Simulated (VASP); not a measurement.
A run of VASP 6.6.1 is set up as follows.

INCAR

```
PREC = Accurate ; ENCUT = 500
EDIFF = 1E-7 ; ISMEAR = -1
SIGMA = 0.1 ; LREAL = F
LASPH = T ; NELM = 120
ALGO = Normal ; ISIF = 3
LWAVE = F ; LCHARG = F
IBRION = 2 ; NSW = 32
EDIFFG = -0.005 ; PSTRESS = 310.0
GGA_COMPAT = F ; NELMIN = 4
```

Contents of KPOINTS:

```
regular mesh
0
Gamma
  17 17 17
```

The input POSCAR:

```
As
1.0
    0.0000000000      1.9436689384      1.9436689384
    1.9436689384      0.0000000000      1.9436689384
    1.9436689384      1.9436689384      0.0000000000
As
1
Direct
    0.0000000000      0.0000000000      0.0000000000
```

Potentials or basis: VASP PAW LDA potentials, release 64 (As).

Run with:

```sh
$ cat potpaw_LDA.64/As/POTCAR > POTCAR
$ mpirun -np 1 vasp_std > vasp.out
```

Estimate the band gap on the k mesh.

zero (an odd number of electrons rules out a gap without spin polarisation).

What does it give for the relaxed cell?

a = 2.753 Å, b = 2.753 Å, c = 2.753 Å, α = 60.00°, β = 60.00°, γ = 60.00°.

What does it give for the space group after relaxing (to 0.1 Å)?

Fm-3m (No. 225).

Step by step:
```
step  energy change (eV)  largest force (eV/Å)  pressure (GPa)  volume (Å³)
   1              0.0000                0.0000           31.96        14.69
   2             -0.0360                0.0000           29.31        14.87
   3             -0.0132                0.0000           31.00        14.75
```

Caveat: the cell is relaxed towards a set pressure, so the run minimises the enthalpy, not the energy; an odd number of electrons without spin polarisation forces a metal; a magnetic or distorted state may lie lower.

Time and hardware: the LDA cell relaxation behind this took 19 s of wall time on one MPI rank of Intel Xeon 8481C. The host was shared with other jobs.
